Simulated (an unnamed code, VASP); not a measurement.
# Two plane-wave programs on Ni

Contents of INCAR:

```
  PREC = Accurate
  ENCUT = 520
  EDIFF = 1E-6
  ISMEAR = -1
  SIGMA = 0.1
  LREAL = F
  LASPH = T
  NELM = 60
  ALGO = Normal
  ISIF = 2
  LWAVE = F
  LCHARG = F
  GGA = CA
  NBANDS = 11
```

File KPOINTS:

```
Automatic mesh
0
Gamma
  16 16 16
```

POSCAR

```
Ni
1.0
    0.0000000000      1.7104399105      1.7104399105
    1.7104399105      0.0000000000      1.7104399105
    1.7104399105      1.7104399105      0.0000000000
Ni
1
Direct
    0.0000000000      0.0000000000      0.0000000000
```

Input for the unnamed code:

```yaml
crystal:
  lattice:
    - [0.0, 1.7104399105, 1.7104399105]
    - [1.7104399105, 0.0, 1.7104399105]
    - [1.7104399105, 1.7104399105, 0.0]
  atoms:
    - { symbol: Ni, position: [0.0, 0.0, 0.0] }
hamiltonian:
  xc: lda
  pseudopotentials:
    kind: paw
    paw:
      Ni: "pseudopotentials/Ni.paw"
basis:
  ecutwfc: 600
  fft_grid_basis: typed
kpoints:
  mp_grid: { grid: [16, 16, 16], shift: [0, 0, 0] }
magnetization:
  spin_polarized: false
scf:
  occupations: { method: fermi_dirac, width: 0.1 }
  lower_state_search: "off"
output:
  stress: true
  write_density: true
  write_potential: true
  elf: true
  volumetric_format: npy
```

Alike in both runs: task single point; functional LDA; k mesh 16 × 16 × 16; occupations fermi-dirac, width 0.1 eV; no spin polarisation.

```csv
,VASP,unnamed code
version,VASP 6.6.1,unnamed code
potentials or method,"VASP PAW LDA potentials, release 64 (Ni), cutoff 520 eV","plane waves (600 eV) with PAW, scalar-relativistic"
valence electrons in the cell,10,18
```

|  | VASP | unnamed code | unnamed code less VASP |
| --- | --- | --- | --- |
| pressure (GPa) | 0.1 | 0.1 | +0.03 |

LDA's correlation is that of Perdew and Zunger in VASP and of Perdew and Wang (1992) in the unnamed code. VASP's potentials hold 10 valence electrons a cell and the unnamed code's 18, so a difference there can come from the potentials and not from the codes.

Time and hardware:

|  | unnamed code | VASP |
| --- | --- | --- |
| wall time | 1.5 s | not given |
| run on | 2 threads | 1 core |
| processor | Arm Neoverse V1 | Intel Xeon 6975P-C |
| launch command | `dft run input.yaml --threads 2 --pin off --max-ram 5120MiB --backend cpu --events-out ev --progress --plain --runs-dir out` | `mpirun -np 1 vasp_std > vasp.out` |

Each run was timed once on a shared host, so it is rough. A time includes anything else that the run computed. The unnamed code was a development build.
